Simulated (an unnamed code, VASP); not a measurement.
**Two plane-wave programs on AlGa3N4**

File INCAR:

```
SYSTEM = AlGa3N4
ALGO     = Normal         ! electronic algorithm
EDIFF    = 1E-7           ! SCF threshold, eV
ENCUT    = 520            ! plane-wave cutoff, eV
GGA      = CA             ! functional
ISIF     = 2              ! what is computed and relaxed
ISMEAR   = 0              ! smearing method
LASPH    = .TRUE.         ! aspherical terms in the spheres
LCHARG   = .FALSE.        ! write CHGCAR
LREAL    = .FALSE.        ! projectors in reciprocal space
LWAVE    = .FALSE.        ! write WAVECAR
NBANDS   = 41             ! bands
NELM     = 100            ! most SCF steps
PREC     = Accurate       ! precision mode
SIGMA    = 0.05           ! smearing width, eV
```

File KPOINTS:

```
k-points
0
G
  6 6 6
  0 0 0
```

Contents of POSCAR:

```
AlGa3N4
1.0
    4.4716853600      0.0000000000      0.0000000000
    0.0000000000      4.4716853600      0.0000000000
    0.0000000000      0.0000000000      4.4716853600
Al Ga N
1 3 4
Direct
    0.0000000000      0.0000000000      0.0000000000
    0.5000000000      0.5000000000      0.0055907332
    0.5000000000      0.0000000000      0.5000000000
    0.0000000000      0.5000000000      0.5000000000
    0.7557144200      0.7557144200      0.2442855800
    0.7557144200      0.2442855800      0.7557144200
    0.2442855800      0.7557144200      0.7557144200
    0.2442855800      0.2442855800      0.2442855800
```

Input for the unnamed code:

```yaml
crystal:
  lattice:
    - [4.47168536, 0.0, 0.0]
    - [0.0, 4.47168536, 0.0]
    - [0.0, 0.0, 4.47168536]
  atoms:
    - { symbol: Al, position: [0.0, 0.0, 0.0] }
    - { symbol: Ga, position: [0.5, 0.5, 0.0055907332] }
    - { symbol: Ga, position: [0.5, 0.0, 0.5] }
    - { symbol: Ga, position: [0.0, 0.5, 0.5] }
    - { symbol: "N", position: [0.75571442, 0.75571442, 0.24428558] }
    - { symbol: "N", position: [0.75571442, 0.24428558, 0.75571442] }
    - { symbol: "N", position: [0.24428558, 0.75571442, 0.75571442] }
    - { symbol: "N", position: [0.24428558, 0.24428558, 0.24428558] }
basis:
  ecutwfc: 420
kpoints:
  mp_grid: { grid: [6, 6, 6] }
hamiltonian:
  xc: lda
scf:
  occupations: { method: gaussian, width: 0.05 }
output:
  forces: true
  stress: true
  eigenvalues: true
```

Alike in both runs: task single point; functional LDA; k mesh 6 × 6 × 6; occupations gaussian, width 0.05 eV; no spin polarisation.

|  | VASP | unnamed code |
| --- | --- | --- |
| version | VASP 6.6.1 | unnamed code |
| potentials or method | VASP PAW LDA potentials, release 64 (Al, Ga_d, N) | scalar-relativistic, plane waves, PAW |
| plane-wave cutoff (eV) | 520 | 420 |
| valence electrons in the cell | 62 | 62 |

The unnamed code gave:

```
gap on the k mesh at the Fermi level (eV)                     : 2.34
least direct gap on the mesh (eV)                             : 2.34
pressure (GPa)                                                : -5.8
traceless stress, the component that is largest in VASP (GPa) : 0.30
rms of the force components (eV/Å)                            : 0.123
```

Problem. Estimate VASP's values.

Solution. gap on the k mesh at the Fermi level (eV): 2.35; least direct gap on the mesh (eV): 2.35; pressure (GPa): -4.9; traceless stress, the component that is largest in VASP (GPa): 0.32; rms of the force components (eV/Å): 0.118.

LDA's correlation is that of Perdew and Zunger in VASP and of Perdew and Wang (1992) in the unnamed code. Atom by atom the forces differ by 0.011 eV/Å (rms over components).

Run times:

- unnamed code: 16 s of wall time on 2 threads of an AMD EPYC 7R43 (Zen 3), started by `dft run input.yaml --threads 2 --pin off --max-ram 5120MiB --backend cpu --events-out ev --progress --plain --runs-dir out`.

Each run was timed once on a shared host, so it is rough. A run may also have computed things that aren't shown. The unnamed code was a development build.
